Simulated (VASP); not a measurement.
# P (P4_2/mcm) in VASP: relaxation of cell and atoms with PBE

Aim: the relaxation of cell and atoms of P with PBE.

All numbers are computed with VASP 6.6.1; they aren't measurements. Logs are shortened: lines on timing, memory, paths and dates and some standing lists are left out, and cuts for length are marked.

### 1 The cell of the first run

Symmetry: P4_2/mcm, No. 132, tetragonal system. Conventional cell: a = 5.738 Å, b = 5.738 Å, c = 4.414 Å, α = 90.00°, β = 90.00°, γ = 90.00°. P (site symmetry m) has 4 P at 1.89 to 2.39 Å within 2.5 Å.

The cell was generated, and may not be a known phase.

### 2 Relaxation of cell and atoms, PBE

INCAR

```
PREC = Accurate ; ENCUT = 600
EDIFF = 1E-7 ; ISMEAR = 0
SIGMA = 0.1 ; LREAL = F
LASPH = T ; NELM = 100
ALGO = Normal ; ISIF = 3
LWAVE = F ; LCHARG = F
GGA = PE ; IBRION = 2
NSW = 90 ; EDIFFG = -0.04
```

KPOINTS

```
regular mesh
0
Gamma
  4 4 4
```

POSCAR

```
P
1.0
    5.7382196800      0.0000000000      0.0000000000
    0.0000000000      5.7382196800      0.0000000000
    0.0000000000      0.0000000000      4.4143044900
P
8
Direct
    0.6571883500      0.9519542900      0.0000000000
    0.3428116500      0.0480457100      0.0000000000
    0.0480457100      0.6571883500      0.5000000000
    0.9519542900      0.3428116500      0.5000000000
    0.3428116500      0.9519542900      0.5000000000
    0.6571883500      0.0480457100      0.5000000000
    0.9519542900      0.6571883500      0.0000000000
    0.0480457100      0.3428116500      0.0000000000
```

Potentials or basis: VASP PAW PBE potentials, release 64 (P).

Launch:

```console
$ cat potpaw_PBE.64/P/POTCAR > POTCAR
$ mpirun -np 1 vasp_std > vasp.out
```

OUTCAR:

```text
PREC = Accurate
   ENCUT = 600
   EDIFF = 1E-7
   ISMEAR = 0
   LREAL = F
   LASPH = T
   NELM = 100
   ISIF = 3
   GGA = PE
   IBRION = 2
   NSW = 90
   EDIFFG = -0.04

 ion  position               nearest neighbor table
   1  0.657  0.952  0.000-   2 1.89   6 2.27   6 2.27   7 2.39   5 2.85   5 2.85
   2  0.343  0.048  0.000-   1 1.89   5 2.27   5 2.27   8 2.39   6 2.85   6 2.85
   3  0.048  0.657  0.500-   4 1.89   7 2.27   7 2.27   5 2.39   8 2.85   8 2.85
   4  0.952  0.343  0.500-   3 1.89   8 2.27   8 2.27   6 2.39   7 2.85   7 2.85
   5  0.343  0.952  0.500-   6 1.89   2 2.27   2 2.27   3 2.39   1 2.85   1 2.85
   6  0.657  0.048  0.500-   5 1.89   1 2.27   1 2.27   4 2.39   2 2.85   2 2.85
   7  0.952  0.657  0.000-   8 1.89   3 2.27   3 2.27   1 2.39   4 2.85   4 2.85
   8  0.048  0.343  0.000-   7 1.89   4 2.27   4 2.27   2 2.39   3 2.85   3 2.85

  LATTYP: Found a simple tetragonal cell.
 ALAT       =     5.7382196800
 C/A-ratio  =     0.7692811945

  Lattice vectors:

 A1 = (   5.7382196800,   0.0000000000,   0.0000000000)
 A2 = (   0.0000000000,   5.7382196800,   0.0000000000)
 A3 = (   0.0000000000,   0.0000000000,   4.4143044900)

Analysis of symmetry for initial positions (statically):
=====================================================================
 Subroutine PRICEL returns:
 Original cell was already a primitive cell.

 Routine SETGRP: Setting up the symmetry group for a
 simple tetragonal supercell.

 Subroutine GETGRP returns: Found 16 space group operations
 (whereof  8 operations were pure point group operations)
 out of a pool of 16 trial point group operations.

The static configuration has the point symmetry D_2h.
 The point group associated with its full space group is D_4h.

Analysis of symmetry for dynamics (positions and initial velocities):
=====================================================================
 Subroutine PRICEL returns:
 Original cell was already a primitive cell.

 Routine SETGRP: Setting up the symmetry group for a
 simple tetragonal supercell.

 Subroutine GETGRP returns: Found 16 space group operations
 (whereof  8 operations were pure point group operations)
 out of a pool of 16 trial point group operations.

The dynamic configuration has the point symmetry D_2h.
 The point group associated with its full space group is D_4h.

 Subroutine INISYM returns: Found 16 space group operations
 (whereof  8 operations are pure point group operations),
 and found     1 'primitive' translations

----------------------------------------------------------------------------------------

[... 115 lines left out ...]
   IMIX   =      4    mixing-type and parameters
     AMIX     =   0.40;   BMIX     =  1.00
     AMIX_MAG =   1.60;   BMIX_MAG =  1.00
  volume/ion in A,a.u.               =      18.17       122.61
  Fermi-wavevector in a.u.,A,eV,Ry     =   1.064852  2.012279 15.427782  1.133910
  Thomas-Fermi vector in A             =   2.200384
   LORBIT       =      0    0 simple, 1 ext, 2 COOP (PROOUT), +10 PAW based schemes
   GGA     = PE    functional components
   LHFCALC =     F    Hartree Fock is set to
   AEXX    =    0.0000 exact exchange contribution
   IVDW    =     0    specifies the selected vdW correction
   LEPSILON=     F    determine dielectric tensor
   LRPA    =     F    only Hartree local field effects (RPA)
 conjugate gradient relaxation of ions
 non-spin polarized calculation
 Gauss-broadening in eV      SIGMA  =   0.10
  energy-cutoff  :      600.00
  volume of cell :      145.35
 maximum number of plane-waves:      4894
 NGX is ok and might be reduce to    48

--------------------------------------- Ionic step        1  -------------------------------------------

 number of electron      40.0000001 magnetization

 Free energy of the ion-electron system (eV)
  ---------------------------------------------------
  ext. energy  EPLUGINS =         0.00000000
  ---------------------------------------------------
  free energy    TOTEN  =       -35.59517547 eV

  energy without entropy =      -35.56357832  energy(sigma->0) =      -35.57937689

------------------------ aborting loop because EDIFF is reached ----------------------------------------

  FORCE on cell =-STRESS in cart. coord.  units (eV):
  Direction    XX          YY          ZZ          XY          YZ          ZX
  --------------------------------------------------------------------------------------
  -------------------------------------------------------------------------------------
  Total       24.2286044     24.2286044     21.2194676      0.0000000      0.0000000      0.0000000
  in kB      267.0683065    267.0683065    233.8990386      0.0000000      0.0000000      0.0000000
  external PRESSURE =     256.0118839 kB  Pullay stress =       0.0000000 kB
[... 107 lines left out ...]
  FREE ENERGIE OF THE ION-ELECTRON SYSTEM (eV)
  ---------------------------------------------------
  free  energy   TOTEN  =       -38.1218760585 eV

  energy  without entropy=      -38.0954061601  energy(sigma->0) =      -38.10864111

 E-fermi :   3.3178     XC(G=0):  -8.3784

 val. band max:        3.2640689616   @ k =   0.0000   0.0000   0.2500
 cond. band min:       3.3327209411   @ k =   0.5000   0.0000   0.5000
 fundamental gap:      0.0686519795
 Fermi energy:         3.3177787888

 k-point     1 :       0.0000    0.0000    0.0000
  band No.  band energies     occupation
      1     -10.5100      2.00000
      2      -8.2005      2.00000
      3      -8.2005      2.00000
      4      -7.9410      2.00000
      5      -6.9988      2.00000
      6      -3.4633      2.00000
[... 493 lines left out ...]
     24       4.8988      0.00000
     25       4.8988      0.00000

[... ionic steps 4 to 37 ...]

--------------------------------------- Ionic step       38  -------------------------------------------

 number of electron      39.9999997 magnetization

------------------------ aborting loop because EDIFF is reached ----------------------------------------
[... 79 lines left out ...]
--------------------------------------- Ionic step       40  -------------------------------------------

 number of electron      39.9999996 magnetization

 Free energy of the ion-electron system (eV)
  ---------------------------------------------------
  ext. energy  EPLUGINS =         0.00000000
  ---------------------------------------------------
  free energy    TOTEN  =       -40.99405596 eV

  energy without entropy =      -40.97151070  energy(sigma->0) =      -40.98278333

 E-fermi :   6.2821     XC(G=0):  -9.3275

 val. band max:        6.2292101448   @ k =   0.5000   0.5000   0.5000
 cond. band min:       6.3151260687   @ k =   0.2500   0.2500   0.0000
 fundamental gap:      0.0859159240
 Fermi energy:         6.2821040390

 k-point     1 :       0.0000    0.0000    0.0000
  band No.  band energies     occupation
      1      -9.8018      2.00000
      2      -6.8765      2.00000
      3      -5.7436      2.00000
      4      -5.7436      2.00000
      5      -5.1289      2.00000
      6      -2.2870      2.00000
[... 528 lines left out ...]
  FREE ENERGIE OF THE ION-ELECTRON SYSTEM (eV)
  ---------------------------------------------------
  free  energy   TOTEN  =       -40.9940559605 eV

  energy  without entropy=      -40.9715106969  energy(sigma->0) =      -40.98278333

 reached required accuracy - stopping structural energy minimisation
```

OSZICAR:

```text
N       E                     dE             d eps       ncg     rms          rms(c)
DAV:   1     0.212874388120E+03    0.21287E+03   -0.19152E+04   900   0.156E+03
DAV:   2    -0.203949213245E+02   -0.23327E+03   -0.22907E+03  1162   0.243E+02
DAV:   3    -0.368808253598E+02   -0.16486E+02   -0.16156E+02  1215   0.625E+01
[... 460 lines left out ...]
DAV:   5    -0.409940577230E+02    0.54352E-05   -0.67151E-06  1133   0.146E-02    0.118E-02
DAV:   6    -0.409940554782E+02    0.22448E-05   -0.31788E-06   994   0.808E-03    0.347E-03
DAV:   7    -0.409940556355E+02   -0.15729E-06   -0.59609E-07   831   0.354E-03    0.117E-03
DAV:   8    -0.409940559396E+02   -0.30407E-06   -0.13961E-07   732   0.176E-03    0.258E-04
DAV:   9    -0.409940559605E+02   -0.20866E-07   -0.16822E-08   503   0.713E-04
  40 F= -.40994056E+02 E0= -.40982783E+02  d E =-.432776E-02
```

Run time: 20 min. Hardware: 1 thread of Intel Xeon Platinum 8488C (Sapphire Rapids), shared host; peak memory 0.3 GiB.

Results:

```yaml
Free_energy: -40.9941 eV
Relaxed_volume: 19.72 Å³/atom
Relaxed_cell: a = 5.731 Å, b = 5.731 Å, c = 4.801 Å, α = 90.00°, β = 90.00°, γ = 90.00°
Space_group_after_relaxing_to_0.1_Å: P4/mmm (No. 123)
Energy_gained_by_relaxing: 674.9 meV/atom
Ionic_steps: 40
Pressure_after_relaxing: -0.1 GPa
Largest_force_after_relaxing: 0.034 eV/Å
Band_gap_on_the_k_mesh: zero (bands 20 and 21 overlap by 1.27 eV)
```

Forces in eV/Å, atoms in the order of the input:
```
P   -0.022  0.026  0.000
P    0.022 -0.026  0.000
P   -0.026 -0.022  0.000
P    0.026  0.022  0.000
P    0.022  0.026  0.000
P   -0.022 -0.026  0.000
P    0.026 -0.022  0.000
P   -0.026  0.022  0.000
```

The path:
| step | energy change (eV) | largest force (eV/Å) | pressure (GPa) | volume (Å³) |
| --- | --- | --- | --- | --- |
| 1 | 0.0000 | 6.0571 | 25.60 | 145.35 |
| 2 | -2.3191 | 0.5365 | -6.79 | 215.36 |
| 3 | -2.5267 | 0.5232 | -6.89 | 207.95 |
| 4 | -2.7497 | 0.5300 | -6.80 | 200.93 |
| 5 | -3.6914 | 0.6823 | -2.18 | 171.64 |
| 6 | -3.6091 | 0.9521 | 1.63 | 163.37 |
| 7 | -3.7038 | 0.7010 | -1.46 | 169.69 |
| 8 | -3.7043 | 0.7092 | -1.24 | 169.14 |
| 9 | -3.9465 | 0.6411 | -0.84 | 166.37 |
| 10 | -3.8692 | 0.7806 | 3.99 | 157.92 |
| 11 | -4.1225 | 0.6218 | -0.05 | 163.33 |
| 12 | -4.1397 | 0.6717 | 0.80 | 161.68 |
| 13 | -4.2354 | 0.2778 | 0.84 | 161.20 |
| 14 | -4.2388 | 0.2253 | 0.92 | 161.11 |
| 15 | -4.3026 | 0.1606 | -0.53 | 162.96 |
| 16 | -4.3026 | 0.1584 | -0.52 | 162.95 |
| 17 | -4.3162 | 0.2218 | -0.33 | 162.03 |
| 18 | -4.3915 | 0.4051 | 0.29 | 159.27 |
| 19 | -4.5365 | 0.7186 | 2.22 | 153.76 |
| 20 | -4.6442 | 1.1699 | 7.90 | 142.77 |
| 21 | -4.6557 | 1.1816 | 6.21 | 145.65 |
| 22 | -4.6561 | 1.1839 | 7.09 | 144.10 |
| 23 | -4.6568 | 1.1827 | 7.11 | 144.06 |
| 24 | -4.6589 | 1.1793 | 7.17 | 143.94 |
| 25 | -4.6626 | 1.1718 | 7.31 | 143.70 |
| 26 | -4.6680 | 1.1550 | 7.58 | 143.21 |
| 27 | -4.6726 | 1.1200 | 8.20 | 142.23 |
| 28 | -4.6809 | 1.1125 | 8.14 | 142.30 |
| 29 | -4.7055 | 1.0889 | 7.95 | 142.51 |
| 30 | -4.7532 | 1.0426 | 7.58 | 142.94 |
| 31 | -4.8422 | 0.9530 | 6.88 | 143.80 |
| 32 | -4.9954 | 0.7808 | 5.66 | 145.53 |
| 33 | -5.2065 | 0.4613 | 3.41 | 149.01 |
| 34 | -5.2699 | 0.1220 | 0.12 | 156.13 |
| 35 | -5.2999 | 0.0965 | 1.23 | 153.49 |
| 36 | -5.3412 | 0.0819 | 1.07 | 154.05 |
| 37 | -5.3944 | 0.0581 | 0.59 | 155.69 |
| 38 | -5.3946 | 0.0558 | 0.57 | 155.79 |
| 39 | -5.3965 | 0.0494 | 0.40 | 156.27 |
| 40 | -5.3989 | 0.0341 | -0.08 | 157.72 |

Final structure:
```
P
1.0
     5.73145    0.00000    0.00000
     0.00000    5.73145    0.00000
     0.00000    0.00000    4.80138
P
8
Direct
  0.69973 0.99947 0.00000
  0.30027 0.00053 0.00000
  0.00053 0.69973 0.50000
  0.99947 0.30027 0.50000
  0.30027 0.99947 0.50000
  0.69973 0.00053 0.50000
  0.99947 0.69973 0.00000
  0.00053 0.30027 0.00000
```

Levels at points of the mesh, in eV from the Fermi level:
```csv
k point,band 17,band 18,band 19,band 20,band 21,band 22,band 23,band 24
"(0.00, 0.00, 0.00)",-3.51,-1.95,-0.26,0.75,0.75,1.27,1.56,1.56
"(0.50, 0.00, 0.00)",-2.68,-2.66,-1.27,-0.36,0.60,1.50,2.16,2.68
"(0.50, 0.50, 0.00)",-2.84,-2.56,-2.45,-1.18,0.23,0.23,1.76,2.29
"(0.00, 0.00, 0.50)",-2.29,-2.29,-0.81,-0.81,1.03,1.03,1.03,1.03
"(0.50, 0.00, 0.50)",-1.79,-1.79,-0.65,-0.65,-0.51,-0.51,1.87,1.87
"(0.50, 0.50, 0.50)",-1.26,-1.26,-1.26,-1.26,-0.05,-0.05,0.11,0.11
```

The gap in the log of VASP goes by the Fermi energy; the results here count the filled bands.